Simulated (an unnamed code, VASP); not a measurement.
**Se in VASP and in the unnamed code**

```
Se
1.0
    -2.77221    0.00401    0.00098
    -0.00166    0.05069    4.71375
    -0.01285    8.87690    0.09574
Se
4
Cartesian
  -0.4147 0.8059 1.2278
  -0.9784 4.5360 1.1200
  -0.2605 8.9153 3.6136
  -1.1476 3.6020 3.6586
```

Change from the starting cell: all atoms moved at random, sigma 0.25 Å a component, cell strained at random, sigma 0.01.

Alike in both runs: task single point; functional PBE; k mesh 12 × 8 × 4; occupations gaussian, width 0.15 eV; no spin polarisation.

```csv
,VASP,unnamed code
version,VASP 6.6.1,unnamed code
potentials or method,"VASP PAW PBE potentials, release 64 (Se)","scalar-relativistic, plane waves, PAW"
plane-wave cutoff (eV),500,420
valence electrons in the cell,24,64
```

```tsv
	VASP	unnamed code	unnamed code less VASP
gap on the k mesh at the Fermi level (eV)	none	none	-
pressure (GPa)	2.9	2.9	-0.06
traceless stress, the component that is largest in VASP (GPa)	0.74	0.67	-0.075
rms of the force components (eV/Å)	0.296	0.293	-0.0025
```

Atom by atom the forces differ by 0.009 eV/Å (rms over components). A gap of «none» marks a metal or a gap that the smearing closes. VASP's potentials hold 24 valence electrons a cell and the unnamed code's 64, so a difference there can come from the potentials and not from the codes.

Run times:

|  | VASP | unnamed code |
| --- | --- | --- |
| wall time | not given | 65 s |
| run on | 1 core | 1 thread |
| processor | Intel Xeon 8259CL | Arm Neoverse V1 |
| launch command | `mpirun -np 1 vasp_std > vasp.out` | `dft run input.yaml --threads 1 --pin off --max-ram 2560MiB --backend cpu --events-out ev --progress --plain --runs-dir out` |

Each run was timed once on a shared host, so it is rough. A run may also have computed things that aren't shown. The unnamed code was a development build. These times show the scale of the cost.
